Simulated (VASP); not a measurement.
Al3S4I:

```xyz
8
Lattice="5.8622 0.0000 0.0000 0.0000 5.8622 0.0000 0.0000 0.0000 5.8622" Properties=species:S:1:pos:R:3 pbc="T T T"
Al    2.9311    0.0000    0.0000
Al    0.0000    2.9311    0.0000
Al    0.0000    0.0000    2.9311
S     2.0361    2.0361    2.0361
S     3.8260    3.8260    2.0361
S     3.8260    2.0361    3.8260
S     2.0361    3.8260    3.8260
I     0.0000    0.0000    0.0000
```

The cell was generated, and may not be a known phase.

- Program: VASP 6.6.1
- Task: relaxation of cell and atoms
- Functional: PBE
- Potentials or basis: VASP PAW PBE potentials, release 64 (Al, S, I)
- Cutoff: 500 eV
- k mesh: 2 × 2 × 2
- Occupations: gaussian, width 0.15 eV
- Spin: no spin polarisation

At the start: pressure -3.8 GPa; volume 25.18 Å³/atom.

Problem. How do energy, volume and symmetry change on relaxing?

Solution. Over 12 steps the energy falls by 442.8 meV/atom and the volume is 21.72 Å³/atom (-13.7 %); space group P-43m (No. 215, to 0.1 Å) before and after.

Step by step:
```tsv
step	energy change (eV)	largest force (eV/Å)	pressure (GPa)	volume (Å³)
1	0.0000	2.5659	-3.79	201.45
2	-1.6588	2.2895	-3.52	184.57
3	-1.5519	2.1989	20.97	139.63
4	-2.7747	1.7807	-0.34	167.53
5	-2.8428	0.2426	10.41	148.69
6	-3.1017	1.0446	3.87	158.14
7	-3.1093	0.8253	4.98	156.15
8	-3.5216	0.0046	1.42	169.01
9	-3.5338	0.1977	0.66	172.84
10	-3.5348	0.1564	0.80	172.06
11	-3.5384	0.1074	-0.57	175.07
12	-3.5423	0.0007	0.00	173.79
```

Final structure:
```
Al S I
1.0
     5.58049    0.00000    0.00000
     0.00000    5.58049    0.00000
     0.00000    0.00000    5.58049
Al S I
3 4 1
Direct
  0.50000 0.00000 0.00000
  0.00000 0.50000 0.00000
  0.00000 0.00000 0.50000
  0.30094 0.30094 0.30094
  0.69906 0.69906 0.30094
  0.69906 0.30094 0.69906
  0.30094 0.69906 0.69906
  0.00000 0.00000 0.00000
```

Caveat: the k points lie up to 0.56 Å⁻¹ apart in the final cell.

Timing: the PBE cell relaxation behind this (8 atoms in its input) took 5 min on one MPI rank of Intel Xeon (Emerald Rapids). Command: `mpirun -np 1 vasp_std > vasp.out`. The host was shared, so the time is rough.
